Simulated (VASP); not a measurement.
Runs of VASP 6.6.1 on ZnSe. The structure is that of space group F-43m (No. 216), or close to it. The cells are those of the table. 

| task | cell | k mesh | gap on the mesh (eV) | pressure (GPa) |
| --- | --- | --- | --- | --- |
| relaxation of cell and atoms | relaxed to 9 GPa from a = 3.808 Å, angles 60.0°, 2 atoms | 10 × 10 × 10 | 1.71 | 9.0 |
| single point | a = 3.956 Å, angles 60.0°, 2 atoms | 8 × 8 × 8 | (c) | (d) |
| single point | a = 3.858 Å, angles 60.0°, 2 atoms | 8 × 8 × 8 | 1.55 | (a) |
| single point | a = 3.845 Å, angles 60.0°, 2 atoms | 10 × 10 × 10 | 1.60 | 6.5 |
| single point | a = 3.687 Å, angles 60.0°, 2 atoms | 10 × 10 × 10 | 2.15 | 22.8 |
| relaxation of cell and atoms | relaxed to 40 GPa from a = 3.575 Å, angles 60.0°, 2 atoms | 10 × 10 × 10 | 1.87 | 40.0 |
| relaxation of cell and atoms | relaxed to 6 GPa from a = 3.845 Å, angles 60.0°, 2 atoms | 10 × 10 × 10 | 1.58 | 6.0 |
| single point | a = 3.786 Å, angles 60.0°, 2 atoms | 8 × 8 × 8 | 1.81 | (b) |

Alike in all rows: level LDA; potentials or basis VASP PAW LDA potentials, release 64 (Zn, Se); no spin polarisation; cutoff (eV) 500; smearing gaussian 0.01 eV.

Q: Estimate the missing entries.

A: (a) 5.5; (b) 11.6; (c) 1.23; (d) -0.6.

Caveats: the cell stands under pressure (at least some runs); the cell is relaxed towards a set pressure, so the run minimises the enthalpy, not the energy (at least some runs).

A k mesh can miss the band edges, and the runs leave out spin-orbit coupling on Se.

Wall-clock times with 2 atoms in the input: LDA single point (5 runs), 13 to 24 s each; LDA cell relaxation (3 runs), 82 to 95 s each. They ran on one MPI rank of various AMD EPYC and Intel Xeon processors. Launch command: `mpirun -np 1 vasp_std > vasp.out`. The times give a sense of scale, and aren't a controlled comparison. The hosts were shared with other jobs, which can slow a run.
